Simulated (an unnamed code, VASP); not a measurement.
Two plane-wave programs on Fe

```
CELL_PARAMETERS angstrom
2.83135 0.00000 0.00000
0.00000 2.83135 0.00000
0.00000 0.00000 18.83140
ATOMIC_POSITIONS crystal
Fe 0.00000 0.00000 0.42518
Fe 0.50000 0.50000 0.50000
Fe 0.00000 0.00000 0.57482
```

Alike in both runs: functional PBE; k mesh 14 × 14 × 1; occupations fermi-dirac, width 0.1 eV; collinear spin.

The unnamed code relaxed the structure, and its values are those at the end. VASP's run is a single point on that final structure, the one shown.

```csv
,VASP,unnamed code
version,VASP 6.6.1,unnamed code
potentials or method,"VASP PAW PBE potentials, release 64 (Fe)","PAW with the unnamed code's default frozen-core files, scalar-relativistic"
plane-wave cutoff (eV),520,420
valence electrons in the cell,24,48
```

|  | VASP | unnamed code | unnamed code less VASP |
| --- | --- | --- | --- |
| rms of the force components (eV/Å) | 0.009 | 0.000 | -0.0085 |
| net moment per atom (μB) | 2.79 | 2.80 | +0.004 |
| size of the moment on the site where the two differ most (μB) | 2.29 | 2.32 | +0.034 |

Site moments also hang on the region over which each program counts them. VASP's potentials hold 24 valence electrons a cell and the unnamed code's 48, so a difference there can come from the potentials and not from the codes. The unnamed code's warnings: stress scf threshold loose.

Cost of the runs:

- unnamed code: 66 s of wall time on 2 threads of an Arm Neoverse V1, started by `dft run input.yaml --threads 2 --pin off --max-ram 6144MiB --backend cpu --events-out ev --progress --plain --runs-dir out`.

Each run was timed once on a host shared with other jobs, which can slow it. The unnamed code's time covers its whole relaxation, of 3 steps. The unnamed code was a development build. These times show the scale of the cost.
